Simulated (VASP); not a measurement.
# Ge in VASP: single point with PBE

Aim: the single point of Ge with PBE.

Program: VASP 6.6.1. These are calculated values, not measurements. Logs are shortened: lines on timing, memory, paths and dates and some standing lists are left out, and cuts for length are marked.

## Step 1: The cell of the first run

The cell holds a slab with vacuum, 6 atoms: a = 4.074 Å, b = 5.761 Å, c = 20.074 Å, α = 90.00°, β = 90.00°, γ = 90.00°.

## Step 2: Single point, PBE

Contents of INCAR:

```
PREC = Accurate ; ENCUT = 520
EDIFF = 1E-7 ; ISMEAR = -1
SIGMA = 0.02 ; LREAL = F
LASPH = T ; NELM = 60
ALGO = Normal ; ISIF = 2
LWAVE = F ; LCHARG = F
GGA = PE ; NBANDS = 51
```

Contents of KPOINTS:

```
Automatic mesh
0
Gamma
  8 5 1
```

Contents of POSCAR:

```
Ge
1.0
    4.0736070244      0.0000000000      0.0000000000
    0.0000000000      5.7609503017      0.0000000000
    0.0000000000      0.0000000000     20.0736000000
Ge
6
Direct
    0.7500000000      0.1190999919      0.4011007003
    0.2500000000      0.8809000081      0.4011007003
    0.2500000000      0.6227909738      0.5000000004
    0.7500000000      0.3772090262      0.5000000004
    0.7500000000      0.1190999904      0.5988992993
    0.2500000000      0.8809000096      0.5988992993
```

Potentials or basis: VASP PAW PBE potentials, release 64 (Ge_d).

On the command line:

```
> cat potpaw_PBE.64/Ge_d/POTCAR > POTCAR
> mpirun -np 1 vasp_std > vasp.out
```

OUTCAR:

```text
PREC = Accurate
   ENCUT = 520
   EDIFF = 1E-7
   ISMEAR = -1
   LREAL = F
   LASPH = T
   NELM = 60
   ISIF = 2
   GGA = PE

 ion  position               nearest neighbor table
   1  0.750  0.119  0.401-   2 2.46   2 2.46   4 2.48
   2  0.250  0.881  0.401-   1 2.46   1 2.46   3 2.48
   3  0.250  0.623  0.500-   4 2.48   4 2.48   6 2.48   2 2.48
   4  0.750  0.377  0.500-   3 2.48   3 2.48   5 2.48   1 2.48
   5  0.750  0.119  0.599-   6 2.46   6 2.46   4 2.48
   6  0.250  0.881  0.599-   5 2.46   5 2.46   3 2.48

  LATTYP: Found a simple orthorhombic cell.
 ALAT       =     4.0736070244
 B/A-ratio  =     1.4142135624
 C/A-ratio  =     4.9277212750

  Lattice vectors:

 A1 = (   4.0736070244,   0.0000000000,   0.0000000000)
 A2 = (   0.0000000000,   5.7609503017,   0.0000000000)
 A3 = (   0.0000000000,   0.0000000000,  20.0736000000)

Analysis of symmetry for initial positions (statically):
=====================================================================
 Subroutine PRICEL returns:
 Original cell was already a primitive cell.

 Routine SETGRP: Setting up the symmetry group for a
 simple orthorhombic supercell.

 Subroutine GETGRP returns: Found  8 space group operations
 (whereof  4 operations were pure point group operations)
 out of a pool of  8 trial point group operations.

The static configuration has the point symmetry C_2h.
 The point group associated with its full space group is D_2h.

Analysis of symmetry for dynamics (positions and initial velocities):
=====================================================================
 Subroutine PRICEL returns:
 Original cell was already a primitive cell.

 Routine SETGRP: Setting up the symmetry group for a
 simple orthorhombic supercell.

 Subroutine GETGRP returns: Found  8 space group operations
 (whereof  4 operations were pure point group operations)
 out of a pool of  8 trial point group operations.

The dynamic configuration has the point symmetry C_2h.
 The point group associated with its full space group is D_2h.

 Subroutine INISYM returns: Found  8 space group operations
 (whereof  4 operations are pure point group operations),
 and found     1 'primitive' translations

----------------------------------------------------------------------------------------

                                     Primitive cell

  volume of cell :     471.0842

  direct lattice vectors                    reciprocal lattice vectors
     4.073607024  0.000000000  0.000000000     0.245482687  0.000000000  0.000000000
     0.000000000  5.760950302  0.000000000     0.000000000  0.173582473  0.000000000
     0.000000000  0.000000000 20.073600000     0.000000000  0.000000000  0.049816675

  length of vectors
     4.073607024  5.760950302 20.073600000     0.245482687  0.173582473  0.049816675

  position of ions in fractional coordinates (direct lattice)
     0.750000000  0.119099992  0.401100700
     0.250000000  0.880900008  0.401100700
     0.250000000  0.622790974  0.500000000
     0.750000000  0.377209026  0.500000000
     0.750000000  0.119099990  0.598899299
     0.250000000  0.880900010  0.598899299

  ion indices of the primitive-cell ions
   primitive index   ion index
                 1           1
                 2           2
                 3           3
                 4           4
                 5           5
                 6           6

----------------------------------------------------------------------------------------

 KPOINTS: Automatic mesh

Automatic generation of k-mesh.
 Grid dimensions read from file:
 generate k-points for:    8    5    1

 Generating k-lattice:

  Cartesian coordinates                     Fractional coordinates (reciprocal lattice)
     0.030685336  0.000000000  0.000000000     0.125000000  0.000000000  0.000000000
     0.000000000  0.034716495  0.000000000     0.000000000  0.200000000  0.000000000
     0.000000000  0.000000000  0.049816675     0.000000000  0.000000000  1.000000000

  Length of vectors
     0.030685336  0.034716495  0.049816675

  Shift w.r.t. Gamma in fractional coordinates (k-lattice)
     0.000000000  0.000000000  0.000000000

 Subroutine IBZKPT returns following result:
 ===========================================

 Found     15 irreducible k-points:

 Following reciprocal coordinates:
            Coordinates               Weight
  0.000000  0.000000  0.000000      1.000000
  0.125000  0.000000  0.000000      2.000000
  0.250000  0.000000  0.000000      2.000000
  0.375000  0.000000  0.000000      2.000000
  0.500000  0.000000  0.000000      1.000000
  0.000000  0.200000  0.000000      2.000000
  0.125000  0.200000  0.000000      4.000000
  0.250000  0.200000  0.000000      4.000000
  0.375000  0.200000  0.000000      4.000000
  0.500000  0.200000  0.000000      2.000000
  0.000000  0.400000  0.000000      2.000000
  0.125000  0.400000  0.000000      4.000000
  0.250000  0.400000  0.000000      4.000000
  0.375000  0.400000  0.000000      4.000000
  0.500000  0.400000  0.000000      2.000000
   k-points           NKPTS =     15   k-points in BZ     NKDIM =     15   number of bands    NBANDS=     51
   number of dos      NEDOS =    301   number of ions     NIONS =      6
   total plane-waves  NPLWV = 216000
   dimension x,y,z NGX =    30 NGY =   48 NGZ =  150
   dimension x,y,z NGXF=    60 NGYF=   96 NGZF=  300
   ions per type =               6
   NGX,Y,Z   is equivalent  to a cutoff of  12.24, 13.85, 12.42 a.u.
   NGXF,Y,Z  is equivalent  to a cutoff of  24.49, 27.70, 24.85 a.u.
 SYSTEM =  unknown system
   PREC   = accura    normal or accurate (medium, high low for compatibility)
   ISTART =      0    job   : 0-new  1-cont  2-samecut
   ICHARG =      2    charge: 1-file 2-atom 10-const
   ISPIN  =      1    spin polarized calculation?
   LNONCOLLINEAR =      F non collinear calculations
   LSORBIT =      F    spin-orbit coupling
   LASPH  =      T    aspherical Exc in radial PAW
   ENCUT  =  520.0 eV  38.22 Ry    6.18 a.u.   7.57 10.71 37.32*2*pi/ulx,y,z
   NELM   =     60;   NELMIN=  2; NELMDL= -5     # of ELM steps
   EDIFF  = 0.1E-06   stopping-criterion for ELM
   LREAL  =      F    real-space projection
   EDIFFG = 0.1E-05   stopping-criterion for IOM
   NSW    =      0    number of steps for IOM
   IBRION =     -1    ionic relax: 0-MD 1-quasi-New 2-CG
   NFREE  =      0    steps in history (QN), initial steepest desc. (CG)
   ISIF   =      2    stress and relaxation
   ISYM   =      2    0-nonsym 1-usesym 2-fastsym
   POTIM  = 0.5000    time-step for ionic-motion
   TEBEG  =    0.0;   TEEND  =   0.0 temperature during run
   PSTRESS=    0.0 pullay stress
   NELECT =      84.0000    total number of electrons
   NUPDOWN=      -1.0000    fix difference up-down
   EMIN   =  10.00;   EMAX   =-10.00  energy-range for DOS
   EFERMI =   0.00;   METHOD = LEGACY
   ISMEAR =    -1;   SIGMA  =   0.02  broadening in eV -4-tet -1-fermi 0-gaus
   EFERMI_NEDOS =   21; number of points for ismear=-14 and -15
   IALGO  =     38    algorithm
   IMIX   =      4    mixing-type and parameters
     AMIX     =   0.40;   BMIX     =  1.00
     AMIX_MAG =   1.60;   BMIX_MAG =  1.00
  volume/ion in A,a.u.               =      78.51       529.84
  Fermi-wavevector in a.u.,A,eV,Ry     =   0.921443  1.741275 11.552122  0.849057
  Thomas-Fermi vector in A             =   2.046860
   LORBIT       =      0    0 simple, 1 ext, 2 COOP (PROOUT), +10 PAW based schemes
   GGA     = PE    functional components
   LHFCALC =     F    Hartree Fock is set to
   AEXX    =    0.0000 exact exchange contribution
   IVDW    =     0    specifies the selected vdW correction
   LEPSILON=     F    determine dielectric tensor
   LRPA    =     F    only Hartree local field effects (RPA)
 non-spin polarized calculation
  energy-cutoff  :      520.00
  volume of cell :      471.08
 maximum number of plane-waves:     12716
   NGX = 15   NGY = 21   NGZ = 75

 number of electron      83.9999971 magnetization

 Free energy of the ion-electron system (eV)
  ---------------------------------------------------
  ext. energy  EPLUGINS =         0.00000000
  ---------------------------------------------------
  free energy    TOTEN  =       -24.07057687 eV

  energy without entropy =      -24.06796540  energy(sigma->0) =      -24.06927113

 E-fermi :  -1.8638     XC(G=0):  -3.7156

 val. band max:       -1.9002528279   @ k =   0.0000   0.4000   0.0000
 cond. band min:      -1.8165727166   @ k =   0.2500   0.4000   0.0000
 fundamental gap:      0.0836801113
 Fermi energy:        -1.8637662603

 k-point     1 :       0.0000    0.0000    0.0000
  band No.  band energies     occupation
      1     -26.4535      2.00000
      2     -26.4524      2.00000
      3     -26.4349      2.00000
      4     -26.4090      2.00000
      5     -26.3960      2.00000
      6     -26.3628      2.00000
[... 43 lines left out ...]
     50       2.3708      0.00000
     51       2.4137      0.00000

 k-point     2 :       0.1250    0.0000    0.0000
  band No.  band energies     occupation
      1     -26.4532      2.00000
      2     -26.4520      2.00000
      3     -26.4407      2.00000
      4     -26.4166      2.00000
      5     -26.3910      2.00000
      6     -26.3595      2.00000
[... 43 lines left out ...]
     50       1.9732      0.00000
     51       2.5137      0.00000

 k-point     3 :       0.2500    0.0000    0.0000
  band No.  band energies     occupation
      1     -26.4520      2.00000
      2     -26.4513      2.00000
      3     -26.4492      2.00000
      4     -26.4281      2.00000
      5     -26.3841      2.00000
      6     -26.3574      2.00000
[... 43 lines left out ...]
     50       2.6519      0.00000
     51       2.9279      0.00000
[... 541 lines left out ...]
 k-point    14 :       0.3750    0.4000    0.0000
  band No.  band energies     occupation
      1     -26.4544      2.00000
      2     -26.4521      2.00000
      3     -26.4473      2.00000
      4     -26.4435      2.00000
      5     -26.3578      2.00000
      6     -26.3568      2.00000
[... 43 lines left out ...]
     50       3.2023      0.00000
     51       3.4031      0.00000

 k-point    15 :       0.5000    0.4000    0.0000
  band No.  band energies     occupation
      1     -26.4540      2.00000
      2     -26.4540      2.00000
      3     -26.4471      2.00000
      4     -26.4471      2.00000
      5     -26.3525      2.00000
      6     -26.3525      2.00000
[... 43 lines left out ...]
     50       3.1134      0.00000
     51       3.7582      0.00000

------------------------ aborting loop because EDIFF is reached ----------------------------------------

  FORCE on cell =-STRESS in cart. coord.  units (eV):
  Direction    XX          YY          ZZ          XY          YZ          ZX
  --------------------------------------------------------------------------------------
  -------------------------------------------------------------------------------------
  Total        0.7138943      1.3050052     -0.0334501     -0.0000000      0.0000000      0.0000000
  in kB        2.4279847      4.4383782     -0.1137652     -0.0000000      0.0000000      0.0000000
  external PRESSURE =       2.2508659 kB  Pullay stress =       0.0000000 kB

 VOLUME and BASIS-vectors are now :
 -----------------------------------------------------------------------------
  energy-cutoff  :      520.00
  volume of cell :      471.08
      direct lattice vectors                 reciprocal lattice vectors
     4.073607024  0.000000000  0.000000000     0.245482687  0.000000000  0.000000000
     0.000000000  5.760950302  0.000000000     0.000000000  0.173582473  0.000000000
     0.000000000  0.000000000 20.073600000     0.000000000  0.000000000  0.049816675

 POSITION                                       TOTAL-FORCE (eV/Angst)
 -----------------------------------------------------------------------------------
      3.05521      0.68613      8.05154         0.000000      0.003554      0.002370
      1.01840      5.07482      8.05154         0.000000     -0.003554      0.002370
      1.01840      3.58787     10.03680         0.000000      0.003760     -0.000000
      3.05521      2.17308     10.03680         0.000000     -0.003760     -0.000000
      3.05521      0.68613     12.02206         0.000000      0.003554     -0.002370
      1.01840      5.07482     12.02206         0.000000     -0.003554     -0.002370
 -----------------------------------------------------------------------------------
    total drift:                               -0.000000      0.000000      0.000003

  FREE ENERGIE OF THE ION-ELECTRON SYSTEM (eV)
  ---------------------------------------------------
  free  energy   TOTEN  =       -24.0705768652 eV

  energy  without entropy=      -24.0679653974  energy(sigma->0) =      -24.06927113
```

Run time: 12 min. Hardware: 1 thread of Intel Xeon Platinum 8259CL at 2.50GHz (Skylake/Cascade Lake), shared host; peak memory 0.63 GiB.

What came out:

| Quantity | Value |
| --- | --- |
| Free energy | -24.0706 eV |
| Largest force | 0.004 eV/Å |
| Band gap on the k mesh | zero (bands 42 and 43 overlap by 0.36 eV) |

Forces on the atoms (eV/Å):
```
Ge   0.000  0.004  0.002
Ge   0.000 -0.004  0.002
Ge   0.000  0.004  0.000
Ge   0.000 -0.004  0.000
Ge   0.000  0.004 -0.002
Ge   0.000 -0.004 -0.002
```

Levels at points of the mesh, in eV from the Fermi level:
```csv
k point,band 39,band 40,band 41,band 42,band 43,band 44,band 45,band 46
"(0.00, 0.00, 0.00)",-2.03,-1.19,-0.61,-0.20,0.46,1.33,1.66,2.10
"(0.50, 0.00, 0.00)",-2.25,-2.25,-0.79,-0.79,0.39,0.39,2.24,2.24
```

Caveat: there is no dipole correction, which matters where the two faces differ.

The gap in the log of VASP goes by the Fermi energy; the results here count the filled bands.